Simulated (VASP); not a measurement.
# KNaICl (P4/mmm) in VASP: a series of runs, part 2 of 2

VASP 6.6.1.

### 4 Single point, LDA (30.33 Å³/atom)

This run uses another cell than the first one, of 30.33 Å³/atom.

Input file INCAR:

```
PREC = Accurate ; ENCUT = 500
EDIFF = 1E-6 ; ISMEAR = 0
SIGMA = 0.05 ; LREAL = False
LASPH = True ; NELM = 120
ALGO = Normal ; ISIF = 2
LWAVE = False ; LCHARG = False
GGA = CA ; NBANDS = 23
GGA_COMPAT = False
```

Input file KPOINTS:

```
Automatic mesh
0
Gamma
  6 6 4
```

Input file POSCAR:

```
KNaICl
1.0
    4.2065282661      0.0000000000      0.0000000000
    0.0000000000      4.2065282661      0.0000000000
    0.0000000000      0.0000000000      6.8562204210
K Na I Cl
1 1 1 1
Direct
    0.5000000000      0.5000000000      0.5000000000
    0.0000000000      0.0000000000      0.0000000000
    0.5000000000      0.5000000000      0.0000000000
    0.0000000000      0.0000000000      0.5000000000
```

Potentials or basis: VASP PAW LDA potentials, release 64 (K_sv, Na_pv, I, Cl).

The run is started by

```console
cat potpaw_LDA.64/K_sv/POTCAR potpaw_LDA.64/Na_pv/POTCAR potpaw_LDA.64/I/POTCAR potpaw_LDA.64/Cl/POTCAR > POTCAR
mpirun -np 1 vasp_std > vasp.out
```

OUTCAR:

```text
PREC = Accurate
   ENCUT = 500
   EDIFF = 1E-6
   ISMEAR = 0
   LREAL = False
   LASPH = True
   NELM = 120
   ISIF = 2
   GGA = CA

 ion  position               nearest neighbor table
   1  0.500  0.500  0.500-   4 2.97   4 2.97   4 2.97   4 2.97   3 3.43   3 3.43
   2  0.000  0.000  0.000-   3 2.97   3 2.97   3 2.97   3 2.97
   3  0.500  0.500  0.000-   2 2.97   2 2.97   2 2.97   2 2.97   1 3.43   1 3.43
   4  0.000  0.000  0.500-   1 2.97   1 2.97   1 2.97   1 2.97

  LATTYP: Found a simple tetragonal cell.
[... 824 lines left out ...]
  Direction    XX          YY          ZZ          XY          YZ          ZX
  --------------------------------------------------------------------------------------
  -------------------------------------------------------------------------------------
  Total        1.3013870      1.3013870     -1.0657081      0.0000000      0.0000000      0.0000000
  in kB       17.1863892     17.1863892    -14.0739644      0.0000000      0.0000000      0.0000000
  external PRESSURE =       6.7662713 kB  Pullay stress =       0.0000000 kB

 VOLUME and BASIS-vectors are now :
 -----------------------------------------------------------------------------
  energy-cutoff  :      500.00
  volume of cell :      121.32
      direct lattice vectors                 reciprocal lattice vectors
     4.206528266  0.000000000  0.000000000     0.237725729  0.000000000  0.000000000
     0.000000000  4.206528266  0.000000000     0.000000000  0.237725729  0.000000000
     0.000000000  0.000000000  6.856220421     0.000000000  0.000000000  0.145852954

 POSITION                                       TOTAL-FORCE (eV/Angst)
 -----------------------------------------------------------------------------------
      2.10326      2.10326      3.42811         0.000000      0.000000      0.000000
      0.00000      0.00000      0.00000         0.000000      0.000000      0.000000
      2.10326      2.10326      0.00000         0.000000      0.000000      0.000000
      0.00000      0.00000      3.42811         0.000000      0.000000      0.000000
 -----------------------------------------------------------------------------------
    total drift:                                0.000000     -0.000000     -0.000000

  FREE ENERGIE OF THE ION-ELECTRON SYSTEM (eV)
  ---------------------------------------------------
  free  energy   TOTEN  =       -13.1658662389 eV

  energy  without entropy=      -13.1658662389  energy(sigma->0) =      -13.16586624
```

stdout:

```text
POSCAR found type information on POSCAR K NaI Cl
 POSCAR found :  4 types and       4 ions
 scaLAPACK will be used
 LDA part: xc-table for (Slater(with rela. corr.)+CA(PZ))
 , standard interpolation
 POSCAR, INCAR and KPOINTS ok, starting setup
 FFT: planning ... GRIDC
 FFT: planning ... GRID_SOFT
 FFT: planning ... GRID
 WAVECAR not read
 entering main loop
```

It took 57 s on 1 thread of Intel Xeon 8481C, shared host; peak memory 0.24 GiB.

Results:

- Free energy: -13.1659 eV
- Pressure: 0.7 GPa
- Band gap on the k mesh: 3.99 eV (least direct gap 4.08 eV)

Caveat: spin-orbit coupling is left out, which moves the levels of the heavy elements. A k mesh can miss the band edges.

### 5 Single point, LDA (27.09 Å³/atom)

Input file INCAR:

```
SYSTEM = KNaICl
PREC     = Accurate       ! precision mode
ENCUT    = 500            ! plane-wave cutoff, eV
EDIFF    = 1E-6           ! SCF threshold, eV
ISMEAR   = 0              ! smearing method
SIGMA    = 0.05           ! smearing width, eV
LREAL    = .False.        ! projectors in reciprocal space
LASPH    = .True.         ! aspherical terms in the spheres
NELM     = 120            ! most SCF steps
ALGO     = Normal         ! electronic algorithm
ISIF     = 2              ! what is computed and relaxed
LWAVE    = .False.        ! write WAVECAR
LCHARG   = .True.         ! write CHGCAR
LELF     = .True.         ! ELF
LVHAR    = .True.       
NBANDS   = 23             ! bands
GGA_COMPAT= .False.
```

Input file KPOINTS:

```
regular mesh
0
Gamma
  6 6 4
  0 0 0
```

Input file POSCAR:

```
KNaICl
1.0
    4.0875824782      0.0000000000      0.0000000000
    0.0000000000      4.0875824782      0.0000000000
    0.0000000000      0.0000000000      6.4865846347
K Na I Cl
1 1 1 1
Direct
    0.5000000000      0.5000000000      0.5000000000
    0.0000000000      0.0000000000      0.0000000000
    0.5000000000      0.5000000000      0.0000000000
    0.0000000000      0.0000000000      0.5000000000
```

The run is started by

```console
cat potpaw_LDA.64/K_sv/POTCAR potpaw_LDA.64/Na_pv/POTCAR potpaw_LDA.64/I/POTCAR potpaw_LDA.64/Cl/POTCAR > POTCAR
mpirun -np 1 vasp_std > vasp.out
```

Wall time 48 s (1 thread of Intel Xeon 8481C, shared host); peak memory 0.22 GiB.

It converged, with:

| Item | Value |
| --- | --- |
| Free energy | -13.0455 eV |
| Pressure | 3.7 GPa |
| Band gap on the k mesh | 4.32 eV (least direct gap 4.40 eV) |

Stress tensor (GPa, compression positive):
```
5.21 0.00 0.00
0.00 5.21 0.00
0.00 0.00 0.78
```

Levels at points of the mesh, in eV from the valence-band top:
```csv
k point,band 12,band 13,band 14,band 15,band 16,band 17,band 18,band 19
"(0.00, 0.00, 0.00)",-0.70,-0.25,-0.07,-0.07,4.32,5.44,6.46,7.24
"(0.50, 0.00, 0.00)",-1.38,-1.09,-0.70,0.00,6.13,6.56,7.57,7.65
"(0.50, 0.50, 0.00)",-1.11,-0.92,-0.92,-0.30,4.77,5.18,5.18,7.79
"(0.00, 0.00, 0.50)",-0.63,-0.63,-0.19,-0.19,5.54,6.02,6.24,6.74
"(0.50, 0.00, 0.50)",-1.09,-0.89,-0.79,-0.02,5.30,6.16,8.62,8.65
"(0.50, 0.50, 0.50)",-1.19,-1.09,-1.09,-0.75,5.52,7.03,7.03,7.15
```

Caveat: the cell stands under pressure; spin-orbit coupling is left out, which moves the levels of the heavy elements.

### 6 Summary

```csv
cell,gap on the mesh (eV),pressure (GPa)
"a = 4.274, b = 4.274, c = 5.934 Å, 4 atoms",4.17,3.4
"a = 4.319, b = 4.319, c = 6.158 Å, 4 atoms",4.12,1.4
"a = 4.207, b = 4.207, c = 6.856 Å, 4 atoms",3.99,0.7
"a = 4.088, b = 4.088, c = 6.487 Å, 4 atoms",4.32,3.7
```

Alike in all rows: task single point; level LDA; potentials or basis VASP PAW LDA potentials, release 64 (K_sv, Na_pv, I, Cl); no spin polarisation; k mesh 6 × 6 × 4; cutoff (eV) 500; smearing gaussian 0.05 eV.

Caveats: spin-orbit coupling is left out, which moves the levels of the heavy elements; the stress differs along the axes, from 1 to 7 GPa (at least some runs); the cell stands under pressure (at least some runs).

Absolute energies hang on the potentials; compare differences alone.
